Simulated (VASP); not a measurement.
Write the native input for VASP 6.6.1 that does the following.

```yaml
Task: single point
Functional: LDA
Potentials_or_basis: VASP PAW LDA potentials, release 64 (Mg_sv, O)
Cutoff: 840 eV
k_mesh: 10 × 10 × 10
Occupations: gaussian, width 0.02 eV
Spin: no spin polarisation
Dipole_correction: no
Further_INCAR_settings: ALGO = Normal; EDIFF = 1e-06; NBANDS = 15
```

The structure of MgO lies in POSCAR:

```
MgO
1.0
    0.0000000000      2.0078697509      2.0078697509
    2.0078697509      0.0000000000      2.0078697509
    2.0078697509      2.0078697509      0.0000000000
Mg O
1 1
Direct
    0.0000000000      0.0000000000      0.0000000000
    0.5000000000      0.5000000000      0.5000000000
```

These files were run (other wordings do the same):

INCAR

```
SYSTEM = MgO
PREC = Accurate ; ENCUT = 840
EDIFF = 1E-6 ; ISMEAR = 0
SIGMA = 0.02 ; LREAL = .False.
LASPH = .True. ; NELM = 120
ALGO = Normal ; ISIF = 2
LWAVE = .False. ; LCHARG = .True.
LELF = .True. ; LVHAR = .True.
NBANDS = 15 ; GGA_COMPAT = .False.
```

KPOINTS

```
regular mesh
0
Gamma
  10 10 10
  0 0 0
```

Potentials or basis: VASP PAW LDA potentials, release 64 (Mg_sv, O).

Launch:

```console
$ cat potpaw_LDA.64/Mg_sv/POTCAR potpaw_LDA.64/O/POTCAR > POTCAR
$ mpirun -np 1 vasp_std > vasp.out
```

It gave:

| Quantity | Value |
| --- | --- |
| Pressure | 23.7 GPa |
| Band gap on the k mesh | 6.19 eV |

Caveat: the cell stands under pressure.

Run time: 20 s on 1 thread of AMD EPYC 7R13 Processor (Zen 3), with other jobs on the host, peak memory 0.12 GiB.
